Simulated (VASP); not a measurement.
ZrC3: single point with PBE

The system is ZrC3.

```
Zr C
1.0
     3.90584    0.00000    0.00000
    -1.95292    3.38256    0.00000
     0.00000    0.00000    6.82361
Zr C
2 6
Direct
  0.33333 0.66667 0.25000
  0.66667 0.33333 0.75000
  0.00000 0.00000 0.25000
  0.00000 0.00000 0.75000
  0.33333 0.66667 0.58330
  0.66667 0.33333 0.08330
  0.33333 0.66667 0.91670
  0.66667 0.33333 0.41670
```

```yaml
Program: VASP 6.6.1
Task: single point
Functional: PBE
Potentials_or_basis: VASP PAW PBE potentials, release 64 (Zr_sv, C)
Cutoff: 600 eV
k_mesh: 6 × 6 × 4
Occupations: gaussian, width 0.1 eV
Spin: no spin polarisation
```

```json
{"Pressure": "-1.8 GPa", "Largest force": "0.812 eV/Å", "Band gap on the k mesh": "zero (bands 24 and 25 overlap by 0.86 eV)"}
```

Forces on the atoms (eV/Å):
```
Zr   0.000  0.000  0.000
Zr   0.000  0.000  0.000
C    0.000  0.000  0.000
C    0.000  0.000  0.000
C    0.000  0.000  0.812
C    0.000  0.000  0.812
C    0.000  0.000 -0.812
C    0.000  0.000 -0.812
```

Stress tensor (GPa, compression positive):
```
-2.16  0.00  0.00
 0.00 -2.16  0.00
 0.00  0.00 -1.01
```

Levels at points of the mesh, in eV from the Fermi level:
| k point | band 20 | band 21 | band 22 | band 23 | band 24 | band 25 | band 26 | band 27 | band 28 | band 29 |
| --- | --- | --- | --- | --- | --- | --- | --- | --- | --- | --- |
| (0.00, 0.00, 0.00) | -2.50 | -2.50 | -1.94 | 0.31 | 0.38 | 0.38 | 0.73 | 1.36 | 1.36 | 2.65 |
| (0.50, 0.00, 0.00) | -1.53 | -1.32 | -1.13 | -0.99 | -0.22 | 0.55 | 1.27 | 1.31 | 1.35 | 2.55 |
| (0.00, 0.00, 0.50) | -1.32 | -1.32 | -1.32 | -1.30 | -1.30 | -0.48 | -0.48 | 1.99 | 1.99 | 2.45 |
| (0.50, 0.00, 0.50) | -1.57 | -1.06 | -1.06 | -0.84 | -0.84 | -0.21 | -0.21 | 0.76 | 0.76 | 2.40 |

Wall time 2.6 min on 1 thread of Intel Xeon 8259CL, with other jobs on the host, peak memory 0.26 GiB.
